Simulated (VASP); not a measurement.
Set up this calculation in VASP 6.6.1, as the native input.

* Task: single point
* Functional: PBE
* Potentials or basis: VASP PAW PBE potentials, release 64 (Al, H)
* Cutoff: 520 eV
* k mesh: 5 × 3 × 1
* Occupations: gaussian, width 0.1 eV
* Spin: no spin polarisation
* Dipole correction: yes
* Further INCAR settings: LREAL = Auto; ALGO = Normal; EDIFF = 1e-06; NBANDS = 44

The structure of Al9H lies in POSCAR:

```
Al9H
1.0
    5.7070863106      0.0000000000      0.0000000000
   -1.4267715776      9.7014842380      0.0000000000
    0.0000000000      0.0000000000     22.7903703519
Al H
18 2
Direct
    0.2662216041      0.0648864163      0.1755127248
    0.7662216041      0.0648864163      0.1755127248
    0.3354806058      0.3419224231      0.2192029854
    0.8354806058      0.3419224231      0.2192029854
    0.1493324061      0.5973296244      0.2279410375
    0.6493324061      0.5973296244      0.2279410375
    0.4631842064      0.8527368258      0.2366790896
    0.9631842065      0.8527368258      0.2366790896
    0.0319772093      0.1277109169      0.2808262502
    0.5319772093      0.1277109169      0.2808262502
    0.0997917601      0.4042231294      0.3301071124
    0.5997917601      0.4042231294      0.3301071124
    0.4144000537      0.6596656514      0.3369822081
    0.9144000537      0.6596656514      0.3369822081
    0.2263076916      0.9110819252      0.3449259130
    0.7263076916      0.9110819252      0.3449259130
    0.2962427243      0.1814072004      0.3857054631
    0.7962427243      0.1814072004      0.3857054631
    0.6062643800      0.3863895871      0.4194916627
    0.6062643800      0.4628746302      0.4194916627
```

These files were run (other wordings do the same):

INCAR

```
SYSTEM = Al9H
ALGO = Normal
DIPOL = 0.5 0.5 0.296
EDIFF = 1E-6
ENCUT = 520
GGA = PE
IDIPOL = 3
ISIF = 2
ISMEAR = 0
LASPH = .TRUE.
LCHARG = .FALSE.
LDIPOL = .TRUE.
LREAL = Auto
LWAVE = .FALSE.
NBANDS = 44
NELM = 80
PREC = Accurate
SIGMA = 0.1
```

KPOINTS

```
k-points
0
G
  5 3 1
  0 0 0
```

Potentials or basis: VASP PAW PBE potentials, release 64 (Al, H).

Run with:

```console
$ cat potpaw_PBE.64/Al/POTCAR potpaw_PBE.64/H/POTCAR > POTCAR
$ mpirun -np 1 vasp_std > vasp.out
```

It gave:

```
Largest force          : 1.205 eV/Å
Band gap on the k mesh : zero (bands 28 and 29 overlap by 0.65 eV)
```

Wall time 12 min on 1 thread of AMD EPYC 9R45 96-Core Processor (Zen 5), with other jobs on the host, peak memory 1.2 GiB.
